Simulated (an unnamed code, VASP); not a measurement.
**ZnO in VASP and in the unnamed code**

File INCAR:

```
ALGO = Normal ; EDIFF = 1E-6
ENCUT = 1340 ; GGA = RE
GGA_COMPAT = F ; ISIF = 2
ISMEAR = -1 ; IVDW = 13
LASPH = T ; LCHARG = F
LREAL = F ; LWAVE = F
NBANDS = 26 ; NELM = 120
PREC = Accurate ; SIGMA = 0.05
```

Contents of KPOINTS:

```
k-points
0
Gamma
  9 9 5
```

Contents of POSCAR:

```
ZnO
1.0
    3.2708272232      0.0000000000      0.0000000000
   -1.6354136116      2.8326194666      0.0000000000
    0.0000000000      0.0000000000      5.2401848988
Zn O
2 2
Direct
    0.6666666667      0.3333333333      0.0000000000
    0.3333333333      0.6666666667      0.5000000000
    0.3333333333      0.6666666667      0.8790100000
    0.6666666667      0.3333333333      0.3790100000
```

Contents of input.yaml:

```yaml
crystal:
  lattice:
    - [3.2708272232, 0.0, 0.0]
    - [-1.6354136116, 2.8326194666, 0.0]
    - [0.0, 0.0, 5.2401848988]
  atoms:
    - { symbol: Zn, position: [0.6666666667, 0.3333333333, 0.0] }
    - { symbol: Zn, position: [0.3333333333, 0.6666666667, 0.5] }
    - { symbol: O, position: [0.3333333333, 0.6666666667, 0.87901] }
    - { symbol: O, position: [0.6666666667, 0.3333333333, 0.37901] }
hamiltonian:
  xc: revpbe
  pseudopotentials: { kind: paw }
  dispersion: d4
kpoints:
  mp_grid: { grid: [9, 9, 5] }
scf:
  occupations: { method: fermi_dirac, width: 0.05 }
output:
  forces: true
  stress: true
  eigenvalues: true
```

Alike in both runs: task single point; functional revPBE; dispersion D4; k mesh 9 × 9 × 5; occupations fermi-dirac, width 0.05 eV; no spin polarisation.

|  | VASP | unnamed code |
| --- | --- | --- |
| version | VASP 6.6.1 | unnamed code |
| potentials or method | VASP PAW PBE potentials, release 64 (Zn, O_h) | unnamed-code PAW |
| plane-wave cutoff (eV) | 1340 | 420 |
| valence electrons in the cell | 36 | 36 |

The unnamed code gave:

| Quantity | Value |
| --- | --- |
| gap on the k mesh at the Fermi level (eV) | 0.85 |
| least direct gap on the mesh (eV) | 0.85 |
| pressure (GPa) | -1.5 |
| traceless stress, the component that is largest in VASP (GPa) | 1.10 |
| rms of the force components (eV/Å) | 0.036 |

Q: What did VASP give for the same quantities?

A: gap on the k mesh at the Fermi level (eV): 0.83; least direct gap on the mesh (eV): 0.83; pressure (GPa): -0.6; traceless stress, the component that is largest in VASP (GPa): 1.13; rms of the force components (eV/Å): 0.037.

VASP's potentials were made for PBE, not for revPBE. Atom by atom the forces differ by 0.001 eV/Å (rms over components).

Noted on the unnamed code's run: odd divisions of the mesh miss points on the zone boundary, where band edges often lie, so the gap on the mesh can be too wide.

Time and hardware:

|  | VASP | unnamed code |
| --- | --- | --- |
| wall time | not given | 2.3 s |
| run on | 1 core | 2 threads |
| processor | Intel Xeon Platinum 8259CL (Skylake/Cascade Lake) | Arm Neoverse V1 |
| launch command | `mpirun -np 1 vasp_std > vasp.out` | `dft run input.yaml --threads 2 --pin off --max-ram 5120MiB --backend cpu --events-out ev --progress --plain --runs-dir out` |

Each run was timed once on a shared host, so it is rough. A run may also have computed things that aren't shown. The unnamed code was a development build. These times show the scale of the cost.
